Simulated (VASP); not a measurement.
Set up this calculation in VASP 6.6.1, as the native input.

```yaml
Task: single point
Functional: PBE
Potentials_or_basis: VASP PAW PBE potentials, release 64 (Sm_3, Zn, I), 4f in core
Cutoff: 500 eV
k_mesh: 4 × 4 × 2
Occupations: gaussian, width 0.2 eV
Spin: no spin polarisation
Dipole_correction: no
Mended: yes
Further_INCAR_settings: ALGO = Normal; EDIFF = 1e-06; NBANDS = 40
```

The structure of SmZn3I2 lies in POSCAR:

```
SmZn3I2
1.0
    4.5380754138      0.0000000000      0.0000000000
    0.0000000000      4.4102806408      0.0000000000
    0.0000000000      0.0000000000      9.0680717167
Sm Zn I
1 3 2
Direct
    0.5000000000      0.0000000000      0.3353471184
    0.5000000000      0.5000000000      0.8239190394
    0.5000000000      0.5000000000      0.1051316641
    0.5000000000      0.0000000000      0.6828160333
    0.0000000000      0.0000000000      1.0842866527
    0.0000000000      0.5000000000      0.4684995021
```

The cell was built from a structure type or drawn by symmetry, and may not be a known phase.

One way to write it, as run:

INCAR

```
PREC = Accurate
ENCUT = 500
EDIFF = 1E-6
ISMEAR = 0
SIGMA = 0.2
LREAL = False
LASPH = True
NELM = 200
ALGO = Normal
ISIF = 2
LWAVE = False
LCHARG = False
GGA = PE
NBANDS = 40
GGA_COMPAT = False
LMAXMIX = 6
```

KPOINTS

```
Automatic mesh
0
Gamma
  4 4 2
```

Potentials or basis: VASP PAW PBE potentials, release 64 (Sm_3, Zn, I), 4f in core.

Run with:

```sh
$ cat potpaw_PBE.64/Sm_3/POTCAR potpaw_PBE.64/Zn/POTCAR potpaw_PBE.64/I/POTCAR > POTCAR
$ mpirun -np 1 vasp_std > vasp.out
```

It gave:

The pressure is 0.2 GPa. The largest force is 0.050 eV/Å and the band gap on the k mesh is zero (an odd number of electrons rules out a gap without spin polarisation).

Caveat: spin-orbit coupling is left out, which moves the levels of the heavy elements; the 4f electrons are frozen in the core, so they carry no moment and show no levels; an odd number of electrons without spin polarisation forces a metal; a magnetic or distorted state may lie lower; the run has no spin polarisation.

Run time: 77 s on 1 thread of AMD EPYC 9R45 (Zen 5), with other jobs on the host, peak memory 0.31 GiB.
